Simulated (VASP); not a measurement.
Input of a VASP 6.6.1 run:

Contents of INCAR:

```
PREC = Accurate
ENCUT = 400
EDIFF = 1E-6
ISMEAR = 0
SIGMA = 0.1
LREAL = False
LASPH = True
NELM = 120
ALGO = Normal
ISIF = 2
LWAVE = False
LCHARG = False
LDIPOL = True
IDIPOL = 3
DIPOL = 0.5 0.5 0.501
GGA = PE
IVDW = 12
NBANDS = 18
GGA_COMPAT = False
NELMDL = -8
```

File KPOINTS:

```
regular mesh
0
Gamma
  6 6 1
```

File POSCAR:

```
GaPH2
1.0
    3.7395700000      0.0000000000      0.0000000000
   -1.8697850000      3.2385626192      0.0000000000
    0.0000000000      0.0000000000     32.0000000000
Ga P H
1 1 2
Direct
    0.3333333333      0.6666666667      0.5119270833
    0.6666666667      0.3333333333      0.4880729167
    0.3333333333      0.6666666667      0.5597395833
    0.6666666667      0.3333333333      0.4449479167
```

Potentials or basis: VASP PAW PBE potentials, release 64 (Ga_d, P, H).

The run is started by

```sh
$ cat potpaw_PBE.64/Ga_d/POTCAR potpaw_PBE.64/P/POTCAR potpaw_PBE.64/H/POTCAR > POTCAR
$ mpirun -np 1 vasp_std > vasp.out
```

(1) Predict the largest force.

(2) Predict the dispersion energy per atom.

Answers

(1) 0.910 eV/Å.

(2) -0.098 eV.

Time and hardware: the PBE+D3(BJ) single point behind this (4 atoms in its input) took 86 s on one MPI rank of Intel Xeon 8481C. The host was shared, so the time is rough.
